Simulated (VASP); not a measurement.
Wanted: the native input for a VASP 6.6.1 run.

* Task: single point
* Functional: PBE
* Potentials or basis: VASP PAW PBE potentials, release 64 (Mo_sv, Ru_pv)
* Cutoff: 400 eV
* k mesh: 1 × 1 × 1
* Occupations: methfessel-paxton, width 0.1 eV
* Spin: no spin polarisation
* Dipole correction: no
* Further INCAR settings: LREAL = Auto; ALGO = Normal; EDIFF = 1e-06; NBANDS = 238

The structure of Mo30Ru (a cell with a defect) lies in POSCAR:

```
Mo30Ru
1.0
    0.0000000000      6.3226243300      6.3226243300
    6.3226243300      0.0000000000      6.3226243300
    6.3226243300      6.3226243300      0.0000000000
Mo Ru
30 1
Direct
   -0.0024052512     -0.0009805264     -0.0012038514
    0.1259756959      0.1272705696      0.1273672067
    0.2518099949      0.2531848986      0.2531820517
    0.0001835472      0.0015378899      0.5037657361
    0.1260777896      0.1274968206      0.6215725140
    0.2490903172      0.2504457670      0.7477421168
    0.3767414250      0.3781546040      0.8671384245
   -0.0000587572      0.5035915996      0.0016633125
    0.1263734738      0.6213486355      0.1274821906
    0.2484799694      0.7479965997      0.2504520935
    0.3771705190      0.8673109794      0.3783189345
    0.0042903071      0.4980746658      0.4984781375
    0.1201939195      0.6249588452      0.6248149176
    0.2494792380      0.7508125190      0.7511566799
    0.3714560406      0.8773301576      0.8772153319
    0.5022660424      0.0012875192      0.0016501850
    0.6199735735      0.1277624540      0.1274388542
    0.7466233566      0.2498611206      0.2504806418
    0.8658958234      0.3785265224      0.3782691925
    0.4967657947      0.0055349643      0.4985267723
    0.6235300872      0.1215799737      0.6247974407
    0.7494268602      0.2508264634      0.7511335882
    0.8759687767      0.3728525335      0.8772274313
    0.4967447591      0.4981081171      0.0064809323
    0.6235436892      0.6249432662      0.1215350557
    0.7497281592      0.7510864559      0.2508435449
    0.8757259187      0.8770938633      0.3727865008
    0.6227750210      0.6240390531      0.6245881922
    0.7511136598      0.7524842932      0.7525858333
    0.8754299182      0.8768011842      0.8769821218
    0.4701590423      0.4715299920      0.4711945301
```

These files were run (other wordings do the same):

INCAR

```
SYSTEM = Mo30Ru
PREC = Accurate
ENCUT = 400
EDIFF = 1E-6
ISMEAR = 1
SIGMA = 0.1
LREAL = Auto
LASPH = .TRUE.
NELM = 120
ALGO = Normal
ISIF = 2
LWAVE = .FALSE.
LCHARG = .TRUE.
GGA = PE
LELF = .TRUE.
LVHAR = .TRUE.
NBANDS = 238
GGA_COMPAT = .FALSE.
```

KPOINTS

```
Automatic mesh
0
G
  1 1 1
  0 0 0
```

Potentials or basis: VASP PAW PBE potentials, release 64 (Mo_sv, Ru_pv).

Launch:

```sh
$ cat potpaw_PBE.64/Mo_sv/POTCAR potpaw_PBE.64/Ru_pv/POTCAR > POTCAR
$ mpirun -np 1 vasp_gam > vasp.out
```

It gave:

```yaml
Pressure: -13.6 GPa
Largest_force: 2.386 eV/Å
```

Caveat: the k points lie up to 0.86 Å⁻¹ apart.

It took 9.3 min on 1 thread of Intel Xeon 8259CL, on a shared host, peak memory 0.48 GiB.
